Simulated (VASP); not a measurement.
Wanted: the native input for a VASP 6.6.1 run.

```
Task                   : single point
Functional             : PBE
Potentials or basis    : VASP PAW PBE potentials, release 64 (Au)
Cutoff                 : 500 eV
k mesh                 : 22 × 22 × 22
Occupations            : gaussian, width 0.05 eV
Spin                   : no spin polarisation
Dipole correction      : no
Further INCAR settings : ALGO = Normal; EDIFF = 1e-06; NBANDS = 12
```

The structure of Au lies in POSCAR:

```
Au
1.0
    0.0000000000      1.8104362596      1.8104362596
    1.8104362596      0.0000000000      1.8104362596
    1.8104362596      1.8104362596      0.0000000000
Au
1
Direct
    0.0000000000      0.0000000000      0.0000000000
```

These files were run (other wordings do the same):

INCAR

```
ALGO = Normal ; EDIFF = 1E-6
ENCUT = 500 ; GGA = PE
GGA_COMPAT = F ; ISIF = 2
ISMEAR = 0 ; LASPH = T
LCHARG = F ; LREAL = F
LWAVE = F ; NBANDS = 12
NELM = 120 ; PREC = Accurate
SIGMA = 0.05
```

KPOINTS

```
k-points
0
Gamma
  22 22 22
```

Potentials or basis: VASP PAW PBE potentials, release 64 (Au).

Command:

```bash
$ cat potpaw_PBE.64/Au/POTCAR > POTCAR
$ mpirun -np 1 vasp_std > vasp.out
```

It gave:

The pressure is 189.3 GPa and the band gap on the k mesh is zero (an odd number of electrons rules out a gap without spin polarisation).

Caveat: the cell stands under pressure; spin-orbit coupling is left out, which moves the levels of the heavy elements.

Wall time 37 s on 1 thread of Intel Xeon 8481C, with other jobs on the host, peak memory 0.16 GiB.
